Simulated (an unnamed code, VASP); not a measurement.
## One calculation of BP, two programs

The input INCAR:

```
SYSTEM = BP
ALGO = Normal
EDIFF = 1E-7
ENCUT = 520
ISIF = 2
ISMEAR = 0
LASPH = .TRUE.
LCHARG = .FALSE.
LREAL = .FALSE.
LWAVE = .FALSE.
NBANDS = 11
NELM = 60
PREC = Accurate
SIGMA = 0.05
```

Contents of KPOINTS:

```
k-points
0
G
  10 10 10
  0 0 0
```

The input POSCAR:

```
BP
1.0
    0.0056725000      2.2690000000      2.2690000000
    2.2746725000      0.0000000000      2.2746725000
    2.2690000000      2.2690000000      0.0056725000
B P
1 1
Direct
    0.0000000000      0.0000000000      0.0000000000
    0.7500000000      0.7500000000      0.7500000000
```

Input for the unnamed code:

```yaml
crystal:
  lattice:
    - [0.0056725, 2.269, 2.269]
    - [2.2746725, 0.0, 2.2746725]
    - [2.269, 2.269, 0.0056725]
  atoms:
    - { symbol: B, position: [0.0, 0.0, 0.0] }
    - { symbol: P, position: [0.75, 0.75, 0.75] }
basis:
  ecutwfc: 420
kpoints:
  mp_grid: { grid: [10, 10, 10] }
hamiltonian:
  xc: lda
scf:
  occupations: { method: gaussian, width: 0.05 }
output:
  forces: true
  stress: true
  eigenvalues: true
```

Change from the starting cell: strain +0.0050 x Voigt [0, 0, 0, 0, 1, 0], atoms carried along.

Alike in both runs: task single point; functional LDA; k mesh 10 × 10 × 10; occupations gaussian, width 0.05 eV; no spin polarisation.

|  | VASP | unnamed code |
| --- | --- | --- |
| version | VASP 6.6.1 | unnamed code |
| potentials or method | VASP PAW LDA potentials, release 64 (B, P), cutoff 520 eV | scalar-relativistic, plane waves, PAW |
| valence electrons in the cell | 8 | 8 |

The unnamed code gave:

* gap on the k mesh at the Fermi level (eV): 1.18
* least direct gap on the mesh (eV): 3.32
* pressure (GPa): -5.2
* traceless stress, the component that is largest in VASP (GPa): -1.00
* rms of the force components (eV/Å): 0.020

Q: Which values does VASP return?

A: gap on the k mesh at the Fermi level (eV): 1.18; least direct gap on the mesh (eV): 3.32; pressure (GPa): -5.3; traceless stress, the component that is largest in VASP (GPa): -1.00; rms of the force components (eV/Å): 0.019.

LDA's correlation is that of Perdew and Zunger in VASP and of Perdew and Wang (1992) in the unnamed code. Atom by atom the forces differ by 0.000 eV/Å (rms over components).

Run times:

|  | unnamed code | VASP |
| --- | --- | --- |
| wall time | 2.2 s | not given |
| run on | 1 thread | 1 core |
| processor | Intel Xeon 6975P-C (Granite Rapids) | Intel Xeon 6975P-C (Granite Rapids) |
| launch command | `dft run input.yaml --threads 1 --pin off --max-ram 2560MiB --backend cpu --events-out ev --progress --plain --runs-dir out` | `mpirun -np 1 vasp_std > vasp.out` |

Each run was timed once on a host shared with other jobs, which can slow it. A time includes anything else that the run computed. The unnamed code was a development build. These times show the scale of the cost.
